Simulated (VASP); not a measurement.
Write the native input for VASP 6.6.1 that does the following.

- Task: single point
- Functional: r2SCAN
- Potentials or basis: VASP PAW PBE potentials, release 64 (In_d)
- Cutoff: 520 eV
- k mesh: 6 × 6 × 6
- Occupations: fermi-dirac, width 0.1 eV
- Spin: no spin polarisation
- Dipole correction: no
- Further INCAR settings: ALGO = Normal; EDIFF = 1e-06; NBANDS = 62

Crystal: In.

```
In
1.0
     6.00800    0.00000    0.00000
     0.00000    6.00800    0.00000
     0.00000    0.00000    6.00800
In
8
Direct
  0.00000 0.00000 0.00000
  0.50000 0.50000 0.50000
  0.25000 0.00000 0.50000
  0.75000 0.00000 0.50000
  0.50000 0.25000 0.00000
  0.50000 0.75000 0.00000
  0.00000 0.50000 0.25000
  0.00000 0.50000 0.75000
```

One way to write it, as run:

POSCAR

```
In
1.0
    6.0080012249      0.0000000000      0.0000000000
    0.0000000000      6.0080012249      0.0000000000
    0.0000000000      0.0000000000      6.0080012249
In
8
Direct
    0.0000000000      0.0000000000      1.0000000000
    0.5000000000      0.5000000000      0.5000000000
    0.2500000000      1.0000000000      0.5000000000
    0.7500000000      0.0000000000      0.5000000000
    0.5000000000      0.2500000000      1.0000000000
    0.5000000000      0.7500000000      0.0000000000
    1.0000000000      0.5000000000      0.2500000000
    1.0000000000      0.5000000000      0.7500000000
```

INCAR.step1

```
ALGO     = Normal         # electronic algorithm
EDIFF    = 1E-4           # SCF threshold, eV
ENCUT    = 520            # plane-wave cutoff, eV
GGA      = PE             # functional
ISMEAR   = -1             # smearing method
LASPH    = True           # aspherical terms in the spheres
LCHARG   = False          # write CHGCAR
LREAL    = False          # projectors in reciprocal space
LWAVE    = True           # write WAVECAR
NBANDS   = 62             # bands
NELM     = 100            # most SCF steps
PREC     = Accurate       # precision mode
SIGMA    = 0.1            # smearing width, eV
```

INCAR.step2

```
ALGO     = Normal         # electronic algorithm
EDIFF    = 1E-6           # SCF threshold, eV
ENCUT    = 520            # plane-wave cutoff, eV
ISIF     = 2              # what is computed and relaxed
ISMEAR   = -1             # smearing method
ISTART   = 1            
LASPH    = True           # aspherical terms in the spheres
LCHARG   = False          # write CHGCAR
LMIXTAU  = True         
LREAL    = False          # projectors in reciprocal space
LWAVE    = False          # write WAVECAR
METAGGA  = R2SCAN         # meta-GGA
NBANDS   = 62             # bands
NELM     = 100            # most SCF steps
PREC     = Accurate       # precision mode
SIGMA    = 0.1            # smearing width, eV
```

KPOINTS

```
k-points
0
Gamma
  6 6 6
```

Potentials or basis: VASP PAW PBE potentials, release 64 (In_d).

The run is started by

```bash
$ cat potpaw_PBE.64/In_d/POTCAR > POTCAR
$ cp INCAR.step1 INCAR
$ mpirun -np 1 vasp_std > vasp.out
$ cp INCAR.step2 INCAR
$ mpirun -np 1 vasp_std > vasp.out
```

Results of the run:

The pressure is -0.1 GPa and the band gap on the k mesh is zero (bands 52 and 53 overlap by 3.08 eV).

Caveat: the PAW data sets were made with another functional, which shifts forces and pressure a little; spin-orbit coupling is left out, which moves the levels of the heavy elements.

Run time: 21 min on 1 thread of Intel Xeon 8259CL (shared host), peak memory 0.47 GiB.
